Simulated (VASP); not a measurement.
Write the native input for VASP 6.6.1 that does the following.

```
Task                   : single point
Functional             : PBEsol
Potentials or basis    : VASP PAW PBE potentials, release 64 (Co, Pt, O)
Cutoff                 : 520 eV
k mesh                 : 12 × 12 × 2
Occupations            : gaussian, width 0.1 eV
Spin                   : no spin polarisation
Dipole correction      : no
Further INCAR settings : ALGO = Normal; EDIFF = 1e-07; NBANDS = 58
```

The structure of CoPtO2 lies in POSCAR:

```
CoPtO2
1.0
    2.9225904477      0.0000000000      0.0000000000
   -1.4612952239      2.5310375726      0.0000000000
    0.0000000000      0.0000000000     17.3602331886
Co Pt O
3 3 6
Direct
    0.6666666667      0.3333333333      0.8333333333
    0.3333333333      0.6666666667      0.1666666667
    0.0000000000      0.0000000000      0.5000000000
    0.0000000000      0.0000000000      0.0000000000
    0.6666666667      0.3333333333      0.3333333333
    0.3333333333      0.6666666667      0.6666666667
    0.0000000000      0.0000000000      0.8859939635
    0.3333333333      0.6666666667      0.7806727031
    0.6666666667      0.3333333333      0.2193272969
    0.0000000000      0.0000000000      0.1140060365
    0.3333333333      0.6666666667      0.5526606302
    0.6666666667      0.3333333333      0.4473393698
```

This cell differs from its parent crystal: biaxial strain in the a-b plane: +4.0 %, then relaxed in part.

One way to write it, as run:

INCAR

```
SYSTEM = CoPtO2
  PREC = Accurate
  ENCUT = 520
  EDIFF = 1E-7
  ISMEAR = 0
  SIGMA = 0.1
  LREAL = .False.
  LASPH = .True.
  NELM = 100
  ALGO = Normal
  ISIF = 2
  LWAVE = .False.
  LCHARG = .False.
  GGA = PS
  NBANDS = 58
```

KPOINTS

```
Automatic mesh
0
Gamma
  12 12 2
  0 0 0
```

Potentials or basis: VASP PAW PBE potentials, release 64 (Co, Pt, O).

Launch:

```sh
$ cat potpaw_PBE.64/Co/POTCAR potpaw_PBE.64/Pt/POTCAR potpaw_PBE.64/O/POTCAR > POTCAR
$ mpirun -np 1 vasp_std > vasp.out
```

It gave:

```yaml
Pressure: -9.9 GPa
Largest_force: 0.018 eV/Å
Band_gap_on_the_k_mesh: zero (an odd number of electrons rules out a gap without spin polarisation)
```

Caveat: the cell differs from its parent crystal (biaxial strain in the a-b plane: +4.0 %, then relaxed in part); the stress differs along the axes, from -15 to 1 GPa; the PAW data sets were made with another functional, which shifts forces and pressure a little; spin-orbit coupling is left out, which moves the levels of the heavy elements; an odd number of electrons without spin polarisation forces a metal; a magnetic or distorted state may lie lower; the run has no spin polarisation; semilocal functionals often make such compounds metallic where correlation or magnetic order opens a gap, which also shifts bond lengths.

It took 3.1 min on 1 thread of Intel(R) Xeon(R) 6975P-C (Granite Rapids) (shared host), peak memory 0.41 GiB.
